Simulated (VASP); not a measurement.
# Ir (P6_3/mmc) in VASP: single point with r2SCAN

Aim: the single point of Ir with r2SCAN.

Everything below comes from runs of VASP 6.6.1. Logs are shortened: lines on timing, memory, paths and dates and some standing lists are left out, and cuts for length are marked.

## Step 1: The cell of the first run

Symmetry: P6_3/mmc, No. 194, hexagonal system. The conventional cell has a = 3.932 Å, b = 3.932 Å, c = 6.331 Å, α = 90.00°, β = 90.00°, γ = 120.00°. Within 3.2 Å of Ir (site symmetry 3m) lie 4 Ir at 2.39 to 2.40 Å.

This isn't the form of Ir at room conditions, which is fcc.

## Step 2: Single point, r2SCAN

The input, POSCAR:

```
Ir
1.0
    3.9324188582      0.0000000000      0.0000000000
   -1.9662094291      3.4055746295      0.0000000000
    0.0000000000      0.0000000000      6.3313070357
Ir
4
Direct
    0.3333333333      0.6666666667      0.0608887242
    0.6666666667      0.3333333333      0.5608887242
    0.3333333333      0.6666666667      0.4391112758
    0.6666666667      0.3333333333      0.9391112758
```

The input, INCAR.step1:

```
PREC = Accurate
ENCUT = 520
ISMEAR = 0
SIGMA = 0.1
LREAL = False
LASPH = True
NELM = 100
NBANDS = 26
GGA = PE
ALGO = Normal
EDIFF = 1E-4
LWAVE = True
LCHARG = False
```

The input, INCAR.step2:

```
PREC = Accurate
ENCUT = 520
EDIFF = 1E-6
ISMEAR = 0
SIGMA = 0.1
LREAL = False
LASPH = True
NELM = 100
ALGO = Normal
ISIF = 2
LWAVE = False
LCHARG = True
METAGGA = R2SCAN
LMIXTAU = True
LELF = True
LVHAR = True
NBANDS = 26
ISTART = 1
```

The input, KPOINTS:

```
Automatic mesh
0
Gamma
  12 12 8
```

Potentials or basis: VASP PAW PBE potentials, release 64 (Ir).

Command:

```sh
$ cat potpaw_PBE.64/Ir/POTCAR > POTCAR
$ cp INCAR.step1 INCAR
$ mpirun -np 1 vasp_std > vasp.out
$ cp INCAR.step2 INCAR
$ mpirun -np 1 vasp_std > vasp.out
```

OUTCAR:

```text
PREC = Accurate
   ENCUT = 520
   EDIFF = 1E-6
   ISMEAR = 0
   LREAL = False
   LASPH = True
   NELM = 100
   ISIF = 2
   METAGGA = R2SCAN
   ISTART = 1

 ion  position               nearest neighbor table
   1  0.333  0.667  0.061-   3 2.39   4 2.40   4 2.40   4 2.40
   2  0.667  0.333  0.561-   4 2.39   3 2.40   3 2.40   3 2.40
   3  0.333  0.667  0.439-   1 2.39   2 2.40   2 2.40   2 2.40
   4  0.667  0.333  0.939-   2 2.39   1 2.40   1 2.40   1 2.40

  LATTYP: Found a hexagonal cell.
 ALAT       =     3.9324188582
 C/A-ratio  =     1.6100286526

  Lattice vectors:

 A1 = (   3.9324188582,   0.0000000000,   0.0000000000)
 A2 = (  -1.9662094291,   3.4055746295,   0.0000000000)
 A3 = (   0.0000000000,   0.0000000000,   6.3313070357)

Analysis of symmetry for initial positions (statically):
=====================================================================
 Subroutine PRICEL returns:
 Original cell was already a primitive cell.

 Routine SETGRP: Setting up the symmetry group for a
 hexagonal supercell.

 Subroutine GETGRP returns: Found 24 space group operations
 (whereof 12 operations were pure point group operations)
 out of a pool of 24 trial point group operations.

The static configuration has the point symmetry D_3d.
 The point group associated with its full space group is D_6h.

Analysis of symmetry for dynamics (positions and initial velocities):
=====================================================================
 Subroutine PRICEL returns:
 Original cell was already a primitive cell.

 Routine SETGRP: Setting up the symmetry group for a
 hexagonal supercell.

 Subroutine GETGRP returns: Found 24 space group operations
 (whereof 12 operations were pure point group operations)
 out of a pool of 24 trial point group operations.

The dynamic configuration has the point symmetry D_3d.
 The point group associated with its full space group is D_6h.

 Subroutine INISYM returns: Found 24 space group operations
 (whereof 12 operations are pure point group operations),
 and found     1 'primitive' translations

----------------------------------------------------------------------------------------

                                     Primitive cell

  volume of cell :      84.7898

  direct lattice vectors                    reciprocal lattice vectors
     3.932418858  0.000000000  0.000000000     0.254296410  0.146818101  0.000000000
    -1.966209429  3.405574629  0.000000000     0.000000000  0.293636202  0.000000000
     0.000000000  0.000000000  6.331307036     0.000000000  0.000000000  0.157945270

  length of vectors
     3.932418858  3.932418858  6.331307036     0.293636202  0.293636202  0.157945270

  position of ions in fractional coordinates (direct lattice)
     0.333333333  0.666666667  0.060888724
     0.666666667  0.333333333  0.560888724
     0.333333333  0.666666667  0.439111276
     0.666666667  0.333333333  0.939111276

  ion indices of the primitive-cell ions
   primitive index   ion index
                 1           1
                 2           2
                 3           3
                 4           4

----------------------------------------------------------------------------------------

 KPOINTS: Automatic mesh

Automatic generation of k-mesh.
 Grid dimensions read from file:
 generate k-points for:   12   12    8

 Generating k-lattice:

  Cartesian coordinates                     Fractional coordinates (reciprocal lattice)
     0.021191368  0.012234842  0.000000000     0.083333333  0.000000000  0.000000000
     0.000000000  0.024469684  0.000000000     0.000000000  0.083333333  0.000000000
     0.000000000  0.000000000  0.019743159     0.000000000  0.000000000  0.125000000

  Length of vectors
     0.024469684  0.024469684  0.019743159

  Shift w.r.t. Gamma in fractional coordinates (k-lattice)
     0.000000000  0.000000000  0.000000000

 Subroutine IBZKPT returns following result:
 ===========================================

 Found     95 irreducible k-points:

 Following reciprocal coordinates:
            Coordinates               Weight
  0.000000  0.000000  0.000000      1.000000
  0.083333 -0.000000  0.000000      6.000000
  0.166667 -0.000000  0.000000      6.000000
  0.250000 -0.000000  0.000000      6.000000
  0.333333 -0.000000  0.000000      6.000000
  0.416667 -0.000000  0.000000      6.000000
[... 16 lines left out ...]
  0.250000 -0.000000  0.125000     12.000000
  0.333333 -0.000000  0.125000     12.000000
 [... further k-points ...]
   k-points           NKPTS =     95   k-points in BZ     NKDIM =     95   number of bands    NBANDS=     26
   number of dos      NEDOS =    301   number of ions     NIONS =      4
   total plane-waves  NPLWV =  43200
   dimension x,y,z NGX =    30 NGY =   30 NGZ =   48
   dimension x,y,z NGXF=    60 NGYF=   60 NGZF=   96
   ions per type =               4
   NGX,Y,Z   is equivalent  to a cutoff of  12.68, 12.68, 12.60 a.u.
   NGXF,Y,Z  is equivalent  to a cutoff of  25.37, 25.37, 25.21 a.u.
 SYSTEM =  unknown system
   PREC   = accura    normal or accurate (medium, high low for compatibility)
   ISTART =      1    job   : 0-new  1-cont  2-samecut
   ICHARG =      0    charge: 1-file 2-atom 10-const
   ISPIN  =      1    spin polarized calculation?
   LNONCOLLINEAR =      F non collinear calculations
   LSORBIT =      F    spin-orbit coupling
   LASPH  =      T    aspherical Exc in radial PAW
   ENCUT  =  520.0 eV  38.22 Ry    6.18 a.u.   7.31  7.31 11.77*2*pi/ulx,y,z
   NELM   =    100;   NELMIN=  2; NELMDL=  0     # of ELM steps
   EDIFF  = 0.1E-05   stopping-criterion for ELM
   LREAL  =      F    real-space projection
[... 7 lines left out ...]
   TEBEG  =    0.0;   TEEND  =   0.0 temperature during run
   PSTRESS=    0.0 pullay stress
   NELECT =      36.0000    total number of electrons
   NUPDOWN=      -1.0000    fix difference up-down
   EMIN   =  10.00;   EMAX   =-10.00  energy-range for DOS
   EFERMI =   0.00;   METHOD = LEGACY
   ISMEAR =     0;   SIGMA  =   0.10  broadening in eV -4-tet -1-fermi 0-gaus
   EFERMI_NEDOS =   21; number of points for ismear=-14 and -15
   IALGO  =     38    algorithm
   IMIX   =      4    mixing-type and parameters
     AMIX     =   0.40;   BMIX     =  1.00
     AMIX_MAG =   1.60;   BMIX_MAG =  1.00
  volume/ion in A,a.u.               =      21.20       143.05
  Fermi-wavevector in a.u.,A,eV,Ry     =   1.230442  2.325198 20.599051  1.513988
  Thomas-Fermi vector in A             =   2.365290
   LORBIT       =      0    0 simple, 1 ext, 2 COOP (PROOUT), +10 PAW based schemes
   METAGGA = R2SCAN    functional components
   LHFCALC =     F    Hartree Fock is set to
   AEXX    =    0.0000 exact exchange contribution
   IVDW    =     0    specifies the selected vdW correction
   LEPSILON=     F    determine dielectric tensor
   LRPA    =     F    only Hartree local field effects (RPA)
 non-spin polarized calculation
 Gauss-broadening in eV      SIGMA  =   0.10
  energy-cutoff  :      520.00
  volume of cell :       84.79
 maximum number of plane-waves:      2318
 NGX is ok and might be reduce to    30
   NGX = 15   NGY = 15   NGZ = 23

 number of electron      35.9999999 magnetization

 Free energy of the ion-electron system (eV)
  ---------------------------------------------------
  ext. energy  EPLUGINS =         0.00000000
  ---------------------------------------------------
  free energy    TOTEN  =      -205.26238745 eV

  energy without entropy =     -205.23445085  energy(sigma->0) =     -205.24841915

 E-fermi :   5.2587     XC(G=0): -12.1064

 val. band max:        5.2560149563   @ k =   0.3333  -0.0000   0.0000
 cond. band min:       5.2687736060   @ k =   0.4167   0.0833   0.5000
 fundamental gap:      0.0127586497
 Fermi energy:         5.2586665388

 k-point     1 :       0.0000    0.0000    0.0000
  band No.  band energies     occupation
      1      -3.1493      2.00000
      2      -0.8526      2.00000
      3      -0.5219      2.00000
      4      -0.5219      2.00000
      5      -0.1797      2.00000
      6      -0.1797      2.00000
[... 18 lines left out ...]
     25      14.1977      0.00000
     26      14.9697      0.00000

 k-point     2 :       0.0833   -0.0000    0.0000
  band No.  band energies     occupation
      1      -3.0407      2.00000
      2      -0.7694      2.00000
      3      -0.6910      2.00000
      4      -0.5884      2.00000
      5      -0.2702      2.00000
      6      -0.0435      2.00000
[... 18 lines left out ...]
     25      13.7212      0.00000
     26      15.0692      0.00000

 k-point     3 :       0.1667   -0.0000    0.0000
  band No.  band energies     occupation
      1      -2.7271      2.00000
      2      -0.9439      2.00000
      3      -0.6463      2.00000
      4      -0.5425      2.00000
      5      -0.4182      2.00000
      6       0.1595      2.00000
[... 18 lines left out ...]
     25      12.6564      0.00000
     26      15.1200      0.00000

 k-point     4 :       0.2500   -0.0000    0.0000
  band No.  band energies     occupation
      1      -2.2510      2.00000
      2      -1.1258      2.00000
      3      -0.6189      2.00000
      4      -0.5571      2.00000
      5      -0.2506      2.00000
      6       0.1201      2.00000
[... 18 lines left out ...]
     25      11.4365      0.00000
     26      13.2317      0.00000

 k-point     5 :       0.3333   -0.0000    0.0000
  band No.  band energies     occupation
      1      -1.7017      2.00000
      2      -1.1957      2.00000
      3      -0.6754      2.00000
      4      -0.5014      2.00000
      5      -0.0445      2.00000
      6      -0.0433      2.00000
[... 18 lines left out ...]
     25      10.2928      0.00000
     26      11.2317      0.00000

 k-point     6 :       0.4167   -0.0000    0.0000
  band No.  band energies     occupation
      1      -1.2317      2.00000
      2      -1.1498      2.00000
      3      -0.7920      2.00000
      4      -0.3152      2.00000
      5      -0.2901      2.00000
      6       0.0404      2.00000
[... 427 lines left out ...]
 k-point    21 :       0.0833   -0.0000    0.1250
  band No.  band energies     occupation
      1      -2.9658      2.00000
      2      -0.8794      2.00000
      3      -0.6489      2.00000
      4      -0.5508      2.00000
      5      -0.2186      2.00000
      6      -0.0169      2.00000
[... 18 lines left out ...]
     25      13.8472      0.00000
     26      14.9644      0.00000

 k-point    22 :       0.1667   -0.0000    0.1250
  band No.  band energies     occupation
      1      -2.6523      2.00000
      2      -0.9090      2.00000
      3      -0.6438      2.00000
      4      -0.6104      2.00000
      5      -0.3487      2.00000
      6       0.1843      2.00000
[... 18 lines left out ...]
     25      12.7862      0.00000
     26      14.6571      0.00000

 k-point    23 :       0.2500   -0.0000    0.1250
  band No.  band energies     occupation
      1      -2.1761      2.00000
      2      -1.0847      2.00000
      3      -0.5847      2.00000
      4      -0.5183      2.00000
      5      -0.3100      2.00000
      6       0.1428      2.00000
[... 18 lines left out ...]
     25      11.5774      0.00000
     26      12.8080      0.00000

 k-point    24 :       0.3333   -0.0000    0.1250
  band No.  band energies     occupation
      1      -1.6271      2.00000
      2      -1.1513      2.00000
      3      -0.6189      2.00000
      4      -0.4699      2.00000
      5      -0.1180      2.00000
      6      -0.0068      2.00000
[... 18 lines left out ...]
     25      10.4538      0.00000
     26      10.9534      0.00000

 [... further k-points ...]

------------------------ aborting loop because EDIFF is reached ----------------------------------------

  FORCE on cell =-STRESS in cart. coord.  units (eV):
  Direction    XX          YY          ZZ          XY          YZ          ZX
  --------------------------------------------------------------------------------------
  -------------------------------------------------------------------------------------
  Total        0.2165938      0.2165938      0.1963864      0.0000000      0.0000000      0.0000000
  in kB        4.0927302      4.0927302      3.7108934      0.0000000      0.0000000      0.0000000
  external PRESSURE =       3.9654513 kB  Pullay stress =       0.0000000 kB

 VOLUME and BASIS-vectors are now :
 -----------------------------------------------------------------------------
  energy-cutoff  :      520.00
  volume of cell :       84.79
      direct lattice vectors                 reciprocal lattice vectors
     3.932418858  0.000000000  0.000000000     0.254296410  0.146818101  0.000000000
    -1.966209429  3.405574629  0.000000000     0.000000000  0.293636202  0.000000000
     0.000000000  0.000000000  6.331307036     0.000000000  0.000000000  0.157945270

 POSITION                                       TOTAL-FORCE (eV/Angst)
 -----------------------------------------------------------------------------------
     -0.00000      2.27038      0.38551         0.000000      0.000000     -0.000261
      1.96621      1.13519      3.55116        -0.000000     -0.000000     -0.000261
     -0.00000      2.27038      2.78015         0.000000     -0.000000      0.000261
      1.96621      1.13519      5.94580         0.000000      0.000000      0.000261
 -----------------------------------------------------------------------------------
    total drift:                               -0.000000      0.000000     -0.000000

  FREE ENERGIE OF THE ION-ELECTRON SYSTEM (eV)
  ---------------------------------------------------
  free  energy   TOTEN  =      -205.2623874479 eV

  energy  without entropy=     -205.2344508514  energy(sigma->0) =     -205.24841915
```

Wall time 15 min (1 thread of Intel Xeon 8259CL, shared host); peak memory 0.31 GiB.

What came out:

```
Free energy            : -205.2624 eV
Pressure               : 0.4 GPa
Band gap on the k mesh : zero (bands 18 and 19 overlap by 0.50 eV)
```

Levels at points of the mesh, in eV from the Fermi level:
```csv
k point,band 16,band 17,band 18,band 19,band 20,band 21
"(0.00, 0.00, 0.00)",-1.47,-1.35,-1.35,0.29,0.29,0.93
"(0.50, 0.00, 0.00)",-1.46,-0.97,-0.19,0.78,0.83,0.97
"(0.00, 0.00, 0.50)",-1.64,-1.64,-1.64,0.59,0.59,0.59
"(0.50, 0.00, 0.50)",-1.47,0.05,0.05,0.32,0.32,0.59
```

Caveat: the PAW data sets were made with another functional, which shifts forces and pressure a little; spin-orbit coupling is left out, which moves the levels of the heavy elements.
